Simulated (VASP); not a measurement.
## MgO2: single point with r2SCAN

Crystal: MgO2.

```xyz
6
Lattice="-2.1680 2.1680 2.6624 2.1680 -2.1680 2.6624 2.1680 2.1680 -2.6624" Properties=species:S:1:pos:R:3 pbc="T T T"
Mg    0.0000    0.0000    1.3312
Mg    0.0000    0.0000    3.9936
O     2.6874    0.5194    0.0000
O     1.6486    0.5194    2.6624
O    -0.5194    1.6486    2.6624
O     0.5194    1.6486    0.0000
```

```yaml
Program: VASP 6.6.1
Task: single point
Functional: r2SCAN
Potentials_or_basis: VASP PAW PBE potentials, release 64 (Mg, O)
Cutoff: 660 eV
k_mesh: 6 × 6 × 6
Occupations: gaussian, width 0.01 eV
Spin: no spin polarisation
Dipole_correction: no
Further_INCAR_settings: ALGO = Normal; EDIFF = 1e-06; NBANDS = 23
```

```json
{"Pressure": "4.7 GPa", "Largest force": "0.459 eV/Å", "Band gap on the k mesh": "3.75 eV (least direct gap 4.57 eV)"}
```

Forces on the atoms (eV/Å):
```
Mg   0.000  0.000  0.000
Mg   0.000  0.000  0.000
O    0.324  0.324  0.000
O   -0.324  0.324  0.000
O   -0.324 -0.324  0.000
O    0.324 -0.324  0.000
```

Stress tensor (GPa, compression positive):
```
5.97 0.00 0.00
0.00 5.97 0.00
0.00 0.00 2.25
```

Levels at points of the mesh, in eV from the valence-band top:
```csv
k point,band 11,band 12,band 13,band 14,band 15,band 16,band 17,band 18
"(0.00, 0.00, 0.00)",-4.32,-2.84,-2.84,-0.30,5.10,5.10,5.96,11.16
"(0.50, 0.00, 0.00)",-2.15,-2.15,-1.88,-1.88,3.96,3.96,9.19,9.19
"(0.50, 0.50, 0.00)",-3.35,-2.09,-1.81,-1.31,4.55,4.98,8.76,9.09
"(0.50, 0.50, 0.50)",-3.81,-1.34,-1.34,0.00,4.81,4.81,10.45,10.91
```

Run time: 110 s on 1 thread of Intel Xeon 8481C (shared host), peak memory 0.24 GiB.

Caveat: the cell stands under pressure; the PAW data sets were made with another functional, which shifts forces and pressure a little. A k mesh can miss the band edges.
